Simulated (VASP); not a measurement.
# Al3NiP4 (a cell with a defect) in VASP: a series of runs

Al3NiP4 (a cell with a defect) is run at these levels: PBE+U; tasks: single point.

Program: VASP 6.6.1. These are calculated values, not measurements. Logs are shortened: lines on timing, memory, paths and dates and some standing lists are left out, and cuts for length are marked.

**1. The cell of the first run**

The cell holds a defect, 8 atoms: a = 5.460 Å, b = 5.460 Å, c = 5.460 Å, α = 90.00°, β = 90.00°, γ = 90.00°.

**2. Single point, PBE+U, collinear spin, ferromagnetic start**

INCAR reads:

```
SYSTEM = Al3NiP4
PREC = Accurate ; ENCUT = 520
EDIFF = 1E-6 ; ISMEAR = -1
SIGMA = 0.01 ; LREAL = .False.
LASPH = .True. ; NELM = 200
ALGO = Normal ; ISIF = 2
LWAVE = .False. ; LCHARG = .False.
ISPIN = 2 ; MAGMOM = 2 0 0 0 0 0 0 0
LORBIT = 11 ; LMAXMIX = 4
LDAU = .True. ; LDAUTYPE = 2
LDAUL = 2 -1 -1 ; LDAUU = 4 0 0
LDAUJ = 0 0 0 ; LDAUPRINT = 1
GGA = PE ; NBANDS = 34
GGA_COMPAT = .False.
```

KPOINTS reads:

```
regular mesh
0
Gamma
  1 1 1
  0 0 0
```

POSCAR reads:

```
Al3NiP4
1.0
    5.4600000000      0.0000000000      0.0000000000
    0.0000000000      5.4600000000      0.0000000000
    0.0000000000      0.0000000000      5.4600000000
Ni Al P
1 3 4
Direct
    0.0000000000      0.0000000000      0.0000000000
    0.0000000000      0.5000000000      0.5000000000
    0.5000000000      0.0000000000      0.5000000000
    0.5000000000      0.5000000000      0.0000000000
    0.2500000000      0.2500000000      0.2500000000
    0.2500000000      0.7500000000      0.7500000000
    0.7500000000      0.2500000000      0.7500000000
    0.7500000000      0.7500000000      0.2500000000
```

Potentials or basis: VASP PAW PBE potentials, release 64 (Ni, Al, P).

The run is started by

```console
$ cat potpaw_PBE.64/Ni/POTCAR potpaw_PBE.64/Al/POTCAR potpaw_PBE.64/P/POTCAR > POTCAR
$ mpirun -np 1 vasp_gam > vasp.out
```

OUTCAR:

```text
SYSTEM = Al3NiP4
   PREC = Accurate
   ENCUT = 520
   EDIFF = 1E-6
   ISMEAR = -1
   LREAL = .False.
   LASPH = .True.
   NELM = 200
   ISIF = 2
   ISPIN = 2
   LORBIT = 11
   GGA = PE

 ion  position               nearest neighbor table
   1  0.000  0.000  0.000-   5 2.36   6 2.36   7 2.36   8 2.36
   2  0.000  0.500  0.500-   5 2.36   6 2.36   7 2.36   8 2.36
   3  0.500  0.000  0.500-   5 2.36   6 2.36   7 2.36   8 2.36
   4  0.500  0.500  0.000-   5 2.36   6 2.36   7 2.36   8 2.36
   5  0.250  0.250  0.250-   1 2.36   2 2.36   3 2.36   4 2.36
   6  0.250  0.750  0.750-   1 2.36   2 2.36   3 2.36   4 2.36
   7  0.750  0.250  0.750-   1 2.36   2 2.36   3 2.36   4 2.36
   8  0.750  0.750  0.250-   1 2.36   2 2.36   3 2.36   4 2.36

  LATTYP: Found a simple cubic cell.
 ALAT       =     5.4600000000

  Lattice vectors:

 A1 = (   5.4600000000,   0.0000000000,   0.0000000000)
 A2 = (   0.0000000000,   5.4600000000,   0.0000000000)
 A3 = (   0.0000000000,   0.0000000000,   5.4600000000)

Analysis of symmetry for initial positions (statically):
=====================================================================
 Subroutine PRICEL returns:
 Original cell was already a primitive cell.

 Routine SETGRP: Setting up the symmetry group for a
 simple cubic supercell.

 Subroutine GETGRP returns: Found 24 space group operations
 (whereof 24 operations were pure point group operations)
 out of a pool of 48 trial point group operations.

The static configuration has the point symmetry T_d .

Analysis of symmetry for dynamics (positions and initial velocities):
=====================================================================
 Subroutine PRICEL returns:
 Original cell was already a primitive cell.

 Routine SETGRP: Setting up the symmetry group for a
 simple cubic supercell.

 Subroutine GETGRP returns: Found 24 space group operations
 (whereof 24 operations were pure point group operations)
 out of a pool of 48 trial point group operations.

The dynamic configuration has the point symmetry T_d .

Analysis of structural, dynamic, and magnetic symmetry:
=====================================================================
 Subroutine PRICEL returns:
 Original cell was already a primitive cell.

 Routine SETGRP: Setting up the symmetry group for a
 simple cubic supercell.

 Subroutine GETGRP returns: Found 24 space group operations
 (whereof 24 operations were pure point group operations)
 out of a pool of 48 trial point group operations.

The overall configuration has the point symmetry T_d .

 Subroutine INISYM returns: Found 24 space group operations
 (whereof 24 operations are pure point group operations),
 and found     1 'primitive' translations

----------------------------------------------------------------------------------------

                                     Primitive cell

  volume of cell :     162.7713

  direct lattice vectors                    reciprocal lattice vectors
     5.460000000  0.000000000  0.000000000     0.183150183  0.000000000  0.000000000
     0.000000000  5.460000000  0.000000000     0.000000000  0.183150183  0.000000000
     0.000000000  0.000000000  5.460000000     0.000000000  0.000000000  0.183150183

  length of vectors
     5.460000000  5.460000000  5.460000000     0.183150183  0.183150183  0.183150183

  position of ions in fractional coordinates (direct lattice)
     0.000000000  0.000000000  0.000000000
     0.000000000  0.500000000  0.500000000
     0.500000000  0.000000000  0.500000000
     0.500000000  0.500000000  0.000000000
     0.250000000  0.250000000  0.250000000
     0.250000000  0.750000000  0.750000000
     0.750000000  0.250000000  0.750000000
     0.750000000  0.750000000  0.250000000
[... 87 lines left out ...]
   J (eV)           for each species LDAUJ =   0.0  0.0  0.0
   GGA     = PE    functional components
   LHFCALC =     F    Hartree Fock is set to
   AEXX    =    0.0000 exact exchange contribution
   IVDW    =     0    specifies the selected vdW correction
   LEPSILON=     F    determine dielectric tensor
   LRPA    =     F    only Hartree local field effects (RPA)
 spin polarized calculation
  energy-cutoff  :      520.00
  volume of cell :      162.77
 maximum number of plane-waves:      2193
 NGX is ok and might be reduce to    42
   NGX = 21   NGY = 21   NGZ = 21

atom =   1  type =  1  l = 2

 onsite density matrix

spin component  1

  0.9253 -0.0000  0.0000 -0.0000  0.0000
 -0.0000  0.9253  0.0000 -0.0000  0.0000
  0.0000  0.0000  0.9235  0.0000 -0.0000
 -0.0000 -0.0000  0.0000  0.9253 -0.0000
  0.0000  0.0000 -0.0000 -0.0000  0.9235

spin component  2

  0.6715  0.0000 -0.0000  0.0000 -0.0000
  0.0000  0.6715 -0.0000  0.0000 -0.0000
 -0.0000 -0.0000  0.9164 -0.0000 -0.0000
  0.0000  0.0000 -0.0000  0.6715  0.0000
 -0.0000 -0.0000 -0.0000  0.0000  0.9164

 occupancies and eigenvectors

  o =  0.6715  v =  0.0000  0.0000  0.0000  0.0000  0.0000  1.0000  0.0000  0.0000  0.0000  0.0000      0.0000  0.0000  0.0000  0.0000  0.0000  0.0000  0.0000  0.0000  0.0000  0.0000
  o =  0.6715  v =  0.0000  0.0000  0.0000  0.0000  0.0000  0.0000 -0.1624  0.0000  0.9867  0.0000      0.0000  0.0000  0.0000  0.0000  0.0000  0.0000  0.0000  0.0000  0.0000  0.0000
  o =  0.6715  v =  0.0000  0.0000  0.0000  0.0000  0.0000  0.0000  0.9867 -0.0000  0.1624  0.0000      0.0000  0.0000  0.0000  0.0000  0.0000  0.0000  0.0000  0.0000  0.0000  0.0000
  o =  0.9164  v =  0.0000  0.0000  0.0000  0.0000  0.0000  0.0000 -0.0000 -0.9938  0.0000  0.1110      0.0000  0.0000  0.0000  0.0000  0.0000  0.0000  0.0000  0.0000  0.0000  0.0000
  o =  0.9164  v =  0.0000  0.0000  0.0000  0.0000  0.0000  0.0000 -0.0000  0.1110 -0.0000  0.9938      0.0000  0.0000  0.0000  0.0000  0.0000  0.0000  0.0000  0.0000  0.0000  0.0000
  o =  0.9235  v =  0.0000  0.0000 -0.9694 -0.0000  0.2455  0.0000  0.0000  0.0000  0.0000  0.0000      0.0000  0.0000  0.0000  0.0000  0.0000  0.0000  0.0000  0.0000  0.0000  0.0000
  o =  0.9235  v =  0.0000 -0.0000  0.2455 -0.0000  0.9694  0.0000  0.0000  0.0000  0.0000  0.0000      0.0000  0.0000  0.0000  0.0000  0.0000  0.0000  0.0000  0.0000  0.0000  0.0000
  o =  0.9253  v =  1.0000  0.0000  0.0000  0.0000  0.0000  0.0000  0.0000  0.0000  0.0000  0.0000      0.0000  0.0000  0.0000  0.0000  0.0000  0.0000  0.0000  0.0000  0.0000  0.0000
  o =  0.9253  v =  0.0000 -0.8516 -0.0000  0.5241  0.0000  0.0000  0.0000  0.0000  0.0000  0.0000      0.0000  0.0000  0.0000  0.0000  0.0000  0.0000  0.0000  0.0000  0.0000  0.0000
  o =  0.9253  v =  0.0000  0.5241  0.0000  0.8516  0.0000  0.0000  0.0000  0.0000  0.0000  0.0000      0.0000  0.0000  0.0000  0.0000  0.0000  0.0000  0.0000  0.0000  0.0000  0.0000

 number of electron      39.0000024 magnetization       3.0000072

 Free energy of the ion-electron system (eV)
  ---------------------------------------------------
  ext. energy  EPLUGINS =         0.00000000
  ---------------------------------------------------
  free energy    TOTEN  =       -34.14082925 eV

  energy without entropy =      -34.14082925  energy(sigma->0) =      -34.14082925

 E-fermi :   5.2477     XC(G=0):  -9.1764

 val. band max:        4.9793198347   @ k =   0.0000   0.0000   0.0000
 cond. band min:       5.7294013078   @ k =   0.0000   0.0000   0.0000
 fundamental gap:      0.7500814732
 Fermi energy:         5.2477288663

 spin component 1

 k-point     1 :       0.0000    0.0000    0.0000
  band No.  band energies     occupation
      1      -7.0704      1.00000
      2      -4.8770      1.00000
      3      -4.8770      1.00000
      4      -4.8770      1.00000
      5      -1.0915      1.00000
      6      -1.0915      1.00000
[... 23 lines left out ...]
     30       9.4870      0.00000
     31       9.4870      0.00000
 Fermi energy:         5.2477288663

 spin component 2

 k-point     1 :       0.0000    0.0000    0.0000
  band No.  band energies     occupation
      1      -6.7115      1.00000
      2      -4.4171      1.00000
      3      -4.4171      1.00000
      4      -4.4171      1.00000
      5      -0.9146      1.00000
      6      -0.9146      1.00000
[... 23 lines left out ...]
     30       9.6582      0.00000
     31       9.6582      0.00000
 [bands above 31 left out]

------------------------ aborting loop because EDIFF is reached ----------------------------------------

  FORCE on cell =-STRESS in cart. coord.  units (eV):
  Direction    XX          YY          ZZ          XY          YZ          ZX
  --------------------------------------------------------------------------------------
  -------------------------------------------------------------------------------------
  Total        1.2900979      1.2900979      1.2900979     -0.0000000      0.0000000     -0.0000000
  in kB       12.6985848     12.6985848     12.6985848     -0.0000000      0.0000000     -0.0000000
  external PRESSURE =      12.6985848 kB  Pullay stress =       0.0000000 kB

 VOLUME and BASIS-vectors are now :
 -----------------------------------------------------------------------------
  energy-cutoff  :      520.00
  volume of cell :      162.77
      direct lattice vectors                 reciprocal lattice vectors
     5.460000000  0.000000000  0.000000000     0.183150183  0.000000000  0.000000000
     0.000000000  5.460000000  0.000000000     0.000000000  0.183150183  0.000000000
     0.000000000  0.000000000  5.460000000     0.000000000  0.000000000  0.183150183

 POSITION                                       TOTAL-FORCE (eV/Angst)
 -----------------------------------------------------------------------------------
      0.00000      0.00000      0.00000         0.000000      0.000000     -0.000000
      0.00000      2.73000      2.73000         0.000000     -0.000000     -0.000000
      2.73000      0.00000      2.73000         0.000000     -0.000000     -0.000000
      2.73000      2.73000      0.00000         0.000000      0.000000     -0.000000
      1.36500      1.36500      1.36500        -0.126691     -0.126691     -0.126691
      1.36500      4.09500      4.09500        -0.126691      0.126691      0.126691
      4.09500      1.36500      4.09500         0.126691     -0.126691      0.126691
      4.09500      4.09500      1.36500         0.126691      0.126691     -0.126691
 -----------------------------------------------------------------------------------
    total drift:                                0.000000     -0.000000     -0.000000

  FREE ENERGIE OF THE ION-ELECTRON SYSTEM (eV)
  ---------------------------------------------------
  free  energy   TOTEN  =       -34.1408292475 eV

  energy  without entropy=      -34.1408292475  energy(sigma->0) =      -34.14082925

 total charge

# of ion       s       p       d       tot
------------------------------------------
    1        0.372   0.402   8.444   9.218
    2        0.375   0.397   0.000   0.772
    3        0.375   0.397   0.000   0.772
    4        0.375   0.397   0.000   0.772
    5        0.974   1.608   0.000   2.583
    6        0.974   1.608   0.000   2.583
    7        0.974   1.608   0.000   2.583
    8        0.974   1.608   0.000   2.583
--------------------------------------------------
tot          5.395   8.027   8.444  21.866

 magnetization (x)

# of ion       s       p       d       tot
------------------------------------------
    1       -0.001   0.106   0.776   0.881
    2       -0.009  -0.011   0.000  -0.021
    3       -0.009  -0.011   0.000  -0.021
    4       -0.009  -0.011   0.000  -0.021
    5        0.009   0.243   0.000   0.252
    6        0.009   0.243   0.000   0.252
    7        0.009   0.243   0.000   0.252
    8        0.009   0.243   0.000   0.252
--------------------------------------------------
tot          0.008   1.043   0.776   1.827
```

Run time: 44 s. Hardware: 1 thread of Intel Xeon 8259CL, shared host; peak memory 0.3 GiB.

What came out:

```yaml
Free_energy: -34.1408 eV
Pressure: 1.3 GPa
Largest_force: 0.219 eV/Å
Net_moment: 3.00 μB per cell
Site_moments: Ni +0.88; Al -0.02; P +0.25 μB
Valence_electrons_inside_the_program's_atomic_spheres: Ni 9.22; Al 0.77; P 2.58
```

Forces on the atoms (eV/Å):
```
Ni   0.000  0.000  0.000
Al   0.000  0.000  0.000
Al   0.000  0.000  0.000
Al   0.000  0.000  0.000
P   -0.127 -0.127 -0.127
P   -0.127  0.127  0.127
P    0.127 -0.127  0.127
P    0.127  0.127 -0.127
```

Eigenvalues of the final occupation matrices:
```tsv
site	spin	trace	eigenvalues
site 1 d	1	4.62	0.92 0.92 0.93 0.93 0.93
site 1 d	2	3.85	0.67 0.67 0.67 0.92 0.92
```

Caveat: the k points lie up to 1.15 Å⁻¹ apart; the U is typed as a test and isn't derived for this compound. The state reached can hang on the start; a lower one may exist.

**3. Single point, PBE+U, collinear spin, ferromagnetic start**

POSCAR is that of step 2.

INCAR.step1 reads:

```
SYSTEM = Al3NiP4
PREC = Accurate
ENCUT = 520
EDIFF = 1E-6
ISMEAR = -1
SIGMA = 0.01
LREAL = .FALSE.
LASPH = .TRUE.
NELM = 200
ALGO = Normal
ISIF = 2
LWAVE = .FALSE.
LCHARG = .TRUE.
ISPIN = 2
MAGMOM = 2 0 0 0 0 0 0 0
LMAXMIX = 4
LDAU = .TRUE.
LDAUTYPE = 2
LDAUL = 2 -1 -1
LDAUU = 4 0 0
LDAUJ = 0 0 0
LDAUPRINT = 1
GGA = PE
NBANDS = 34
GGA_COMPAT = .FALSE.
NEDOS = 2001
LORBIT = 11
```

INCAR.step2 reads:

```
SYSTEM = Al3NiP4
PREC = Accurate
ENCUT = 520
EDIFF = 1E-6
ISMEAR = 0
SIGMA = 0.01
LREAL = .FALSE.
LASPH = .TRUE.
NELM = 200
ALGO = Normal
ISIF = 2
LWAVE = .FALSE.
LCHARG = .FALSE.
ISPIN = 2
MAGMOM = 2 0 0 0 0 0 0 0
LORBIT = 10
LMAXMIX = 4
LDAU = .TRUE.
LDAUTYPE = 2
LDAUL = 2 -1 -1
LDAUU = 4 0 0
LDAUJ = 0 0 0
LDAUPRINT = 1
GGA = PE
NBANDS = 34
NEDOS = 1001
ICHARG = 11
GGA_COMPAT = .FALSE.
```

KPOINTS reads:

```
Automatic mesh
0
G
  1 1 1
  0 0 0
```

Potentials or basis: VASP PAW PBE potentials, release 64 (Ni, Al, P).

The run is started by

```console
$ cat potpaw_PBE.64/Ni/POTCAR potpaw_PBE.64/Al/POTCAR potpaw_PBE.64/P/POTCAR > POTCAR
$ cp INCAR.step1 INCAR
$ mpirun -np 1 vasp_std > vasp.out
$ cp INCAR.step2 INCAR
$ mpirun -np 1 vasp_std > vasp.out
```

It took 73 s on 1 thread of Intel Xeon 8259CL, shared host; peak memory 0.3 GiB.

Results (log left out):

```yaml
Net_moment: 3.00 μB per cell
Site_moments: Ni +0.88; Al -0.02; P +0.25 μB
Valence_electrons_inside_the_program's_atomic_spheres: Ni 9.22; Al 0.77; P 2.58
```

Levels at points of the mesh, in eV from the valence-band top:
Spin up:
```
           k point  band 18  band 19  band 20  band 21  band 22  band 23  band 24  band 25
(0.00, 0.00, 0.00)    -2.18     0.00     0.00     0.00     1.59     1.59     1.59     2.26
```
Spin down:
| k point | band 14 | band 15 | band 16 | band 17 | band 18 | band 19 | band 20 | band 21 | band 22 | band 23 |
| --- | --- | --- | --- | --- | --- | --- | --- | --- | --- | --- |
| (0.00, 0.00, 0.00) | -2.40 | -2.40 | -1.62 | -1.62 | -1.62 | 0.75 | 0.75 | 0.75 | 1.98 | 1.98 |

Eigenvalues of the final occupation matrices:
```csv
site,spin,trace,eigenvalues
site 1 d,1,4.62,0.92 0.92 0.93 0.93 0.93
site 1 d,2,3.85,0.67 0.67 0.67 0.92 0.92
```

Caveat: the k points lie up to 1.15 Å⁻¹ apart; the U is typed as a test and isn't derived for this compound. The state reached can hang on the start; a lower one may exist.
